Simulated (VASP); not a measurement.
Set up this calculation in VASP 6.6.1, as the native input.

| Property | Result |
| --- | --- |
| Task | single point |
| Functional | PBE |
| Potentials or basis | VASP PAW PBE potentials, release 64 (Ge_d) |
| Cutoff | 520 eV |
| k mesh | 16 × 16 × 16 |
| Occupations | gaussian, width 0.1 eV |
| Spin | no spin polarisation |
| Dipole correction | no |
| Further INCAR settings | ALGO = Normal; EDIFF = 1e-06; NBANDS = 13 |

The structure of Ge lies in POSCAR:

```
Ge
1.0
    0.0000000000      2.0798739688      2.1113493766
    2.0798739688      0.0000000000      2.1113493766
    2.0798739688      2.0798739688      0.0000000000
Ge
1
Direct
    0.0000000000      0.0000000000      0.0000000000
```

This isn't the form of Ge at room conditions, which is diamond.

This cell differs from its parent crystal: strained.

The input as run:

INCAR

```
SYSTEM = Ge
  PREC = Accurate
  ENCUT = 520
  EDIFF = 1E-6
  ISMEAR = 0
  SIGMA = 0.1
  LREAL = .FALSE.
  LASPH = .TRUE.
  NELM = 100
  ALGO = Normal
  ISIF = 2
  LWAVE = .FALSE.
  LCHARG = .FALSE.
  GGA = PE
  NBANDS = 13
```

KPOINTS

```
Automatic mesh
0
G
  16 16 16
  0 0 0
```

Potentials or basis: VASP PAW PBE potentials, release 64 (Ge_d).

Launch:

```sh
$ cat potpaw_PBE.64/Ge_d/POTCAR > POTCAR
$ mpirun -np 1 vasp_std > vasp.out
```

It gave:

The pressure is 5.0 GPa. The band gap on the k mesh is zero (bands 7 and 8 overlap by 11.86 eV).

Caveat: the cell differs from its parent crystal (strained); the cell stands under pressure.

Wall time 20 s on 1 thread of Intel(R) Xeon(R) 6975P-C (Granite Rapids) (shared host), peak memory 0.19 GiB.
